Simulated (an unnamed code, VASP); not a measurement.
MgO: VASP beside the unnamed code

```xyz
4
Lattice="3.4864 0.0000 0.0000 -1.7432 3.0193 0.0000 0.0000 0.0000 4.1780" Properties=species:S:1:pos:R:3 pbc="T T T"
Mg    1.7609    1.0241    3.1335
Mg    0.0177    2.0305    1.0445
O     1.7432    1.0064    1.0445
O     0.0000    2.0129    3.1335
```

Change from the starting cell: all Mg atoms moved +0.025 Å, as atom 1 along Cartesian [1 1 0].

Alike in both runs: task single point; functional LDA; k mesh 6 × 6 × 6; occupations gaussian, width 0.05 eV; no spin polarisation.

|  | VASP | unnamed code |
| --- | --- | --- |
| version | VASP 6.6.1 | unnamed code |
| potentials or method | VASP PAW LDA potentials, release 64 (Mg_sv, O) | scalar-relativistic, plane waves, PAW |
| plane-wave cutoff (eV) | 840 | 420 |
| valence electrons in the cell | 32 | 32 |

VASP gave:

```
gap on the k mesh at the Fermi level (eV)                     : 3.34
least direct gap on the mesh (eV)                             : 3.34
pressure (GPa)                                                : -3.5
traceless stress, the component that is largest in VASP (GPa) : -0.20
rms of the force components (eV/Å)                            : 0.124
```

Q: What did the unnamed code give for the same quantities?

A: gap on the k mesh at the Fermi level (eV): 3.34; least direct gap on the mesh (eV): 3.34; pressure (GPa): -4.0; traceless stress, the component that is largest in VASP (GPa): -0.22; rms of the force components (eV/Å): 0.121.

LDA's correlation is that of Perdew and Zunger in VASP and of Perdew and Wang (1992) in the unnamed code. Atom by atom the forces differ by 0.003 eV/Å (rms over components).

Time and hardware:

|  | VASP | unnamed code |
| --- | --- | --- |
| wall time | not given | 7.4 s |
| run on | 1 core | 1 thread |
| processor | Intel Xeon Platinum 8488C (Sapphire Rapids) | AMD EPYC (Zen 3) |
| launch command | `mpirun -np 1 vasp_std > vasp.out` | `dft run input.yaml --threads 1 --pin off --max-ram 2560MiB --backend cpu --events-out ev --progress --plain --runs-dir out` |

Each time is that of a single run on a shared host, so it is rough. A run may also have computed things that aren't shown. The unnamed code was a development build. These times show the scale of the cost.
